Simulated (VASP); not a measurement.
# ZrB (Fm-3m) in VASP: notebook

The runs below take ZrB through single point, with PBE.

All numbers are computed with VASP 6.6.1; they aren't measurements. Logs are shortened: lines on timing, memory, paths and dates and some standing lists are left out, and cuts for length are marked.

## (1) The cell of the first run

It takes space group Fm-3m (No. 225, cubic). The conventional cell has a = 4.888 Å, b = 4.888 Å, c = 4.888 Å, α = 90.00°, β = 90.00°, γ = 90.00°. Zr (site symmetry m-3m) has 6 B at 2.44 Å within 3.2 Å. Within 3.2 Å of B (site symmetry m-3m) lie 6 Zr at 2.44 Å.

## (2) Single point, PBE

The input, INCAR:

```
ALGO = Normal
EDIFF = 1E-6
ENCUT = 500
GGA = PE
GGA_COMPAT = False
ISIF = 2
ISMEAR = -1
LASPH = True
LCHARG = False
LREAL = False
LWAVE = False
NBANDS = 14
NELM = 120
PREC = Accurate
SIGMA = 0.1
```

The input, KPOINTS:

```
k-points
0
Gamma
  9 9 9
```

The input, POSCAR:

```
ZrB
1.0
    0.0000000000      2.4442282739      2.4442282739
    2.4442282739      0.0000000000      2.4442282739
    2.4442282739      2.4442282739      0.0000000000
Zr B
1 1
Direct
    0.0000000000      0.0000000000      0.0000000000
    0.5000000000      0.5000000000      0.5000000000
```

Potentials or basis: VASP PAW PBE potentials, release 64 (Zr_sv, B).

Started as:

```sh
$ cat potpaw_PBE.64/Zr_sv/POTCAR potpaw_PBE.64/B/POTCAR > POTCAR
$ mpirun -np 1 vasp_std > vasp.out
```

OUTCAR:

```text
EDIFF = 1E-6
   ENCUT = 500
   GGA = PE
   ISIF = 2
   ISMEAR = -1
   LASPH = True
   LREAL = False
   NELM = 120
   PREC = Accurate

 ion  position               nearest neighbor table
   1  0.000  0.000  0.000-   2 2.44   2 2.44   2 2.44   2 2.44   2 2.44   2 2.44
   2  0.500  0.500  0.500-   1 2.44   1 2.44   1 2.44   1 2.44   1 2.44   1 2.44

  LATTYP: Found a face centered cubic cell.
 ALAT       =     4.8884565478

  Lattice vectors:

 A1 = (   0.0000000000,   2.4442282739,   2.4442282739)
 A2 = (   2.4442282739,   0.0000000000,   2.4442282739)
 A3 = (   2.4442282739,   2.4442282739,   0.0000000000)

Analysis of symmetry for initial positions (statically):
=====================================================================
 Subroutine PRICEL returns:
 Original cell was already a primitive cell.

 Routine SETGRP: Setting up the symmetry group for a
 face centered cubic supercell.

 Subroutine GETGRP returns: Found 48 space group operations
 (whereof 48 operations were pure point group operations)
 out of a pool of 48 trial point group operations.

The static configuration has the point symmetry O_h .

Analysis of symmetry for dynamics (positions and initial velocities):
=====================================================================
 Subroutine PRICEL returns:
 Original cell was already a primitive cell.

 Routine SETGRP: Setting up the symmetry group for a
 face centered cubic supercell.

 Subroutine GETGRP returns: Found 48 space group operations
 (whereof 48 operations were pure point group operations)
 out of a pool of 48 trial point group operations.

The dynamic configuration has the point symmetry O_h .

 Subroutine INISYM returns: Found 48 space group operations
 (whereof 48 operations are pure point group operations),
 and found     1 'primitive' translations

----------------------------------------------------------------------------------------

                                     Primitive cell

  volume of cell :      29.2049

  direct lattice vectors                    reciprocal lattice vectors
     0.000000000  2.444228274  2.444228274    -0.204563545  0.204563545  0.204563545
     2.444228274  0.000000000  2.444228274     0.204563545 -0.204563545  0.204563545
     2.444228274  2.444228274  0.000000000     0.204563545  0.204563545 -0.204563545

  length of vectors
[... 84 lines left out ...]
   EDIFFG = 0.1E-04   stopping-criterion for IOM
   NSW    =      0    number of steps for IOM
   IBRION =     -1    ionic relax: 0-MD 1-quasi-New 2-CG
   NFREE  =      0    steps in history (QN), initial steepest desc. (CG)
   ISIF   =      2    stress and relaxation
   ISYM   =      2    0-nonsym 1-usesym 2-fastsym
   POTIM  = 0.5000    time-step for ionic-motion
   TEBEG  =    0.0;   TEEND  =   0.0 temperature during run
   PSTRESS=    0.0 pullay stress
   NELECT =      15.0000    total number of electrons
   NUPDOWN=      -1.0000    fix difference up-down
   EMIN   =  10.00;   EMAX   =-10.00  energy-range for DOS
   EFERMI =   0.00;   METHOD = LEGACY
   ISMEAR =    -1;   SIGMA  =   0.10  broadening in eV -4-tet -1-fermi 0-gaus
   EFERMI_NEDOS =   21; number of points for ismear=-14 and -15
   IALGO  =     38    algorithm
   IMIX   =      4    mixing-type and parameters
     AMIX     =   0.40;   BMIX     =  1.00
     AMIX_MAG =   1.60;   BMIX_MAG =  1.00
  volume/ion in A,a.u.               =      14.60        98.54
  Fermi-wavevector in a.u.,A,eV,Ry     =   1.311053  2.477530 23.386500  1.718859
  Thomas-Fermi vector in A             =   2.441541
   LORBIT       =      0    0 simple, 1 ext, 2 COOP (PROOUT), +10 PAW based schemes
   GGA     = PE    functional components
   LHFCALC =     F    Hartree Fock is set to
   AEXX    =    0.0000 exact exchange contribution
   IVDW    =     0    specifies the selected vdW correction
   LEPSILON=     F    determine dielectric tensor
   LRPA    =     F    only Hartree local field effects (RPA)
 non-spin polarized calculation
  energy-cutoff  :      500.00
  volume of cell :       29.20
 maximum number of plane-waves:       751
 NGX is ok and might be reduce to    28
   NGX = 13   NGY = 13   NGZ = 13

 number of electron      15.0000000 magnetization

 Free energy of the ion-electron system (eV)
  ---------------------------------------------------
  ext. energy  EPLUGINS =         0.00000000
  ---------------------------------------------------
  free energy    TOTEN  =       -16.02272233 eV

  energy without entropy =      -15.98528187  energy(sigma->0) =      -16.00400210

 E-fermi :   7.5490     XC(G=0): -11.5191

 val. band max:        7.4763309252   @ k =   0.3333   0.1111   0.0000
 cond. band min:       7.6055606881   @ k =   0.4444   0.2222   0.0000
 fundamental gap:      0.1292297630
 Fermi energy:         7.5490286391

 k-point     1 :       0.0000    0.0000    0.0000
  band No.  band energies     occupation
      1     -39.9011      2.00000
      2     -17.7236      2.00000
      3     -17.7236      2.00000
      4     -17.7236      2.00000
      5      -0.5201      2.00000
      6       9.2968      0.00000
      7       9.2968      0.00000
      8       9.2968      0.00000
      9      10.7109      0.00000
     10      10.7109      0.00000
     11      10.9869      0.00000
     12      10.9869      0.00000
     13      10.9869      0.00000
     14      18.2464      0.00000
[... 377 lines left out ...]
      1     -39.8229      2.00000
      2     -18.2120      2.00000
      3     -17.9137      2.00000
      4     -17.9137      2.00000
      5       1.4358      2.00000
      6       6.5817      1.99987
      7       6.8069      1.99880
      8       9.5239      0.00000
      9       9.5239      0.00000
     10      12.0899      0.00000
     11      13.4189      0.00000
     12      13.4189      0.00000
     13      16.5936      0.00000
     14      18.5229      0.00000

 [... further k-points ...]
[... 5 lines left out ...]
  --------------------------------------------------------------------------------------
  -------------------------------------------------------------------------------------
  Total        0.3220046      0.3220046      0.3220046      0.0000000     -0.0000000     -0.0000000
  in kB       17.6651515     17.6651515     17.6651515      0.0000000     -0.0000000     -0.0000000
  external PRESSURE =      17.6651515 kB  Pullay stress =       0.0000000 kB

 VOLUME and BASIS-vectors are now :
 -----------------------------------------------------------------------------
  energy-cutoff  :      500.00
  volume of cell :       29.20
      direct lattice vectors                 reciprocal lattice vectors
     0.000000000  2.444228274  2.444228274    -0.204563545  0.204563545  0.204563545
     2.444228274  0.000000000  2.444228274     0.204563545 -0.204563545  0.204563545
     2.444228274  2.444228274  0.000000000     0.204563545  0.204563545 -0.204563545

 POSITION                                       TOTAL-FORCE (eV/Angst)
 -----------------------------------------------------------------------------------
      0.00000      0.00000      0.00000        -0.000000     -0.000000     -0.000000
      2.44423      2.44423      2.44423         0.000000      0.000000      0.000000
 -----------------------------------------------------------------------------------
    total drift:                               -0.000000      0.000000      0.000000

  FREE ENERGIE OF THE ION-ELECTRON SYSTEM (eV)
  ---------------------------------------------------
  free  energy   TOTEN  =       -16.0227223267 eV

  energy  without entropy=      -15.9852818683  energy(sigma->0) =      -16.00400210
```

OSZICAR:

```text
N       E                     dE             d eps       ncg     rms          rms(c)
DAV:   1     0.908987227087E+02    0.90899E+02   -0.75005E+03   980   0.984E+02
DAV:   2    -0.141853000451E+02   -0.10508E+03   -0.99950E+02  1232   0.272E+02
DAV:   3    -0.178100547919E+02   -0.36248E+01   -0.35845E+01  1470   0.433E+01
DAV:   4    -0.179072329582E+02   -0.97178E-01   -0.97144E-01  1226   0.609E+00
DAV:   5    -0.179082147182E+02   -0.98176E-03   -0.98175E-03  1426   0.574E-01    0.172E+01
DAV:   6    -0.160239320868E+02    0.18843E+01   -0.28434E+00  1136   0.145E+01    0.585E+00
DAV:   7    -0.160220887089E+02    0.18434E-02   -0.27445E-01  1372   0.352E+00    0.275E+00
DAV:   8    -0.160232333004E+02   -0.11446E-02   -0.31806E-02  1246   0.149E+00    0.282E-01
DAV:   9    -0.160226175786E+02    0.61572E-03   -0.27485E-03  1144   0.324E-01    0.144E-01
DAV:  10    -0.160227287294E+02   -0.11115E-03   -0.42322E-04  1088   0.229E-01    0.305E-02
DAV:  11    -0.160227237482E+02    0.49811E-05   -0.20909E-05  1298   0.379E-02    0.414E-03
DAV:  12    -0.160227223233E+02    0.14250E-05   -0.15008E-06   752   0.130E-02    0.385E-03
DAV:  13    -0.160227223267E+02   -0.34777E-08   -0.12633E-07   592   0.378E-03
   1 F= -.16022722E+02 E0= -.16004002E+02  d E =-.374405E-01
```

Wall time 14 s (1 thread of Intel Xeon Platinum 8488C (Sapphire Rapids), shared host); peak memory 0.16 GiB.

What came out:

* Free energy: -16.0227 eV
* Pressure: 1.8 GPa

Levels at points of the mesh, in eV from the Fermi level:
| k point | band 5 | band 6 | band 7 | band 8 | band 9 | band 10 | band 11 | band 12 |
| --- | --- | --- | --- | --- | --- | --- | --- | --- |
| (0.00, 0.00, 0.00) | -8.07 | 1.75 | 1.75 | 1.75 | 3.16 | 3.16 | 3.44 | 3.44 |

## (3) Single point, PBE

This run uses another cell than the first one, of 14.75 Å³/atom, 1.010 times its volume.

The input, INCAR:

```
SYSTEM = ZrB
ALGO     = Normal         ! electronic algorithm
EDIFF    = 1E-6           ! SCF threshold, eV
ENCUT    = 500            ! plane-wave cutoff, eV
GGA      = PE             ! functional
GGA_COMPAT= .False.      
ISIF     = 2              ! what is computed and relaxed
ISMEAR   = -1             ! smearing method
LASPH    = .True.         ! aspherical terms in the spheres
LCHARG   = .False.        ! write CHGCAR
LREAL    = .False.        ! projectors in reciprocal space
LWAVE    = .False.        ! write WAVECAR
NBANDS   = 14             ! bands
NELM     = 120            ! most SCF steps
PREC     = Accurate       ! precision mode
SIGMA    = 0.1            ! smearing width, eV
```

The input, KPOINTS:

```
k-points
0
Gamma
  9 9 9
  0 0 0
```

The input, POSCAR:

```
ZrB
1.0
    0.0000000000      2.4524304437      2.4524304437
    2.4524304437      0.0000000000      2.4524304437
    2.4524304437      2.4524304437      0.0000000000
Zr B
1 1
Direct
    0.0000000000      0.0000000000      0.0000000000
    0.5000000000      0.5000000000      0.5000000000
```

Potentials or basis: VASP PAW PBE potentials, release 64 (Zr_sv, B).

Started as:

```sh
$ cat potpaw_PBE.64/Zr_sv/POTCAR potpaw_PBE.64/B/POTCAR > POTCAR
$ mpirun -np 1 vasp_std > vasp.out
```

OUTCAR:

```text
SYSTEM = ZrB
   EDIFF = 1E-6
   ENCUT = 500
   GGA = PE
   ISIF = 2
   ISMEAR = -1
   LASPH = .True.
   LREAL = .False.
   NELM = 120
   PREC = Accurate

 ion  position               nearest neighbor table
   1  0.000  0.000  0.000-   2 2.45   2 2.45   2 2.45   2 2.45   2 2.45   2 2.45
   2  0.500  0.500  0.500-   1 2.45   1 2.45   1 2.45   1 2.45   1 2.45   1 2.45

  LATTYP: Found a face centered cubic cell.
 ALAT       =     4.9048608874

  Lattice vectors:

 A1 = (   0.0000000000,   2.4524304437,   2.4524304437)
 A2 = (   2.4524304437,   0.0000000000,   2.4524304437)
[... 586 lines left out ...]
     11      13.2527      0.00000
     12      13.2527      0.00000
     13      16.3758      0.00000
     14      18.2833      0.00000

 [... further k-points ...]
[... 5 lines left out ...]
  --------------------------------------------------------------------------------------
  -------------------------------------------------------------------------------------
  Total        0.0223235      0.0223235      0.0223235      0.0000000     -0.0000000      0.0000000
  in kB        1.2124211      1.2124211      1.2124211      0.0000000     -0.0000000      0.0000000
  external PRESSURE =       1.2124211 kB  Pullay stress =       0.0000000 kB

 VOLUME and BASIS-vectors are now :
 -----------------------------------------------------------------------------
  energy-cutoff  :      500.00
  volume of cell :       29.50
      direct lattice vectors                 reciprocal lattice vectors
     0.000000000  2.452430444  2.452430444    -0.203879381  0.203879381  0.203879381
     2.452430444  0.000000000  2.452430444     0.203879381 -0.203879381  0.203879381
     2.452430444  2.452430444  0.000000000     0.203879381  0.203879381 -0.203879381

 POSITION                                       TOTAL-FORCE (eV/Angst)
 -----------------------------------------------------------------------------------
      0.00000      0.00000      0.00000        -0.000000     -0.000000     -0.000000
      2.45243      2.45243      2.45243         0.000000      0.000000      0.000000
 -----------------------------------------------------------------------------------
    total drift:                               -0.000000      0.000000      0.000000

  FREE ENERGIE OF THE ION-ELECTRON SYSTEM (eV)
  ---------------------------------------------------
  free  energy   TOTEN  =       -16.0246038848 eV

  energy  without entropy=      -15.9867608622  energy(sigma->0) =      -16.00568237
```

OSZICAR:

```text
N       E                     dE             d eps       ncg     rms          rms(c)
DAV:   1     0.913236736361E+02    0.91324E+02   -0.74771E+03   980   0.989E+02
DAV:   2    -0.140419849779E+02   -0.10537E+03   -0.10086E+03  1232   0.275E+02
DAV:   3    -0.178708320068E+02   -0.38288E+01   -0.37803E+01  1536   0.432E+01
DAV:   4    -0.179194522459E+02   -0.48620E-01   -0.48602E-01  1178   0.488E+00
DAV:   5    -0.179204744780E+02   -0.10222E-02   -0.10222E-02  1442   0.486E-01    0.168E+01
DAV:   6    -0.160275575042E+02    0.18929E+01   -0.28785E+00  1118   0.145E+01    0.568E+00
DAV:   7    -0.160241150541E+02    0.34425E-02   -0.24907E-01  1360   0.346E+00    0.270E+00
DAV:   8    -0.160249473440E+02   -0.83229E-03   -0.31652E-02  1228   0.147E+00    0.284E-01
DAV:   9    -0.160244899278E+02    0.45742E-03   -0.24780E-03  1214   0.296E-01    0.143E-01
DAV:  10    -0.160246093976E+02   -0.11947E-03   -0.40752E-04  1106   0.224E-01    0.286E-02
DAV:  11    -0.160246053003E+02    0.40973E-05   -0.17775E-05  1274   0.365E-02    0.429E-03
DAV:  12    -0.160246038607E+02    0.14396E-05   -0.13510E-06   758   0.126E-02    0.320E-03
DAV:  13    -0.160246038848E+02   -0.24151E-07   -0.12528E-07   592   0.381E-03
   1 F= -.16024604E+02 E0= -.16005682E+02  d E =-.378430E-01
```

stdout:

```text
POSCAR found type information on POSCAR ZrB
 POSCAR found :  2 types and       2 ions
 scaLAPACK will be used
 LDA part: xc-table for (Slater+PW92), standard interpolation
 POSCAR, INCAR and KPOINTS ok, starting setup
 FFT: planning ... GRIDC
 FFT: planning ... GRID_SOFT
 FFT: planning ... GRID
 WAVECAR not read
 entering main loop
```

It took 15 s on 1 thread of Intel Xeon Platinum 8488C (Sapphire Rapids), shared host; peak memory 0.16 GiB.

What came out:

| Quantity | Value |
| --- | --- |
| Free energy | -16.0246 eV |
| Pressure | 0.1 GPa |
